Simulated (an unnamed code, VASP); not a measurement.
Two plane-wave programs on CsBr

```xyz
2
Lattice="4.2402 0.0000 0.0000 0.0000 4.2402 0.0000 0.0000 0.0000 4.2402" Properties=species:S:1:pos:R:3 pbc="T T T"
Cs    0.0000    0.0000    0.0000
Br    2.1201    2.1201    2.1201
```

Alike in both runs: task relaxation of cell and atoms; functional PBEsol; k mesh 6 × 6 × 6; no spin polarisation.

|  | VASP | unnamed code |
| --- | --- | --- |
| version | VASP 6.6.1 | unnamed code |
| potentials or method | VASP PAW PBE potentials, release 64 (Cs_sv, Br), cutoff 500 eV | scalar-relativistic, plane waves, PAW |
| occupations | gaussian, width 0.01 eV | fixed |
| valence electrons in the cell | 16 | 16 |

```csv
,VASP,unnamed code,unnamed code less VASP
"gap on the k mesh at the Fermi level, each at its own relaxed structure (eV)",4.42,4.45,+0.024
relaxed volume (Å³/atom),38.32,38.17,-0.144
relaxed cell length with the largest relative difference (Å),4.247,4.242,-0.0053
```

VASP's potentials were made for PBE, not for PBEsol.

Spin-orbit coupling is off throughout.

Cost of the runs:

- unnamed code: 5.7 s of wall time on 1 thread of an AMD EPYC 7R43 (Zen 3), started by `dft run input.yaml --threads 1 --pin off --max-ram 1228MiB --backend cpu --events-out ev --progress --plain --runs-dir out`.

Each time is that of a single run on a shared host, so it is rough. The unnamed code's time covers its whole relaxation, of 4 steps. The unnamed code was a development build. These times show the scale of the cost.
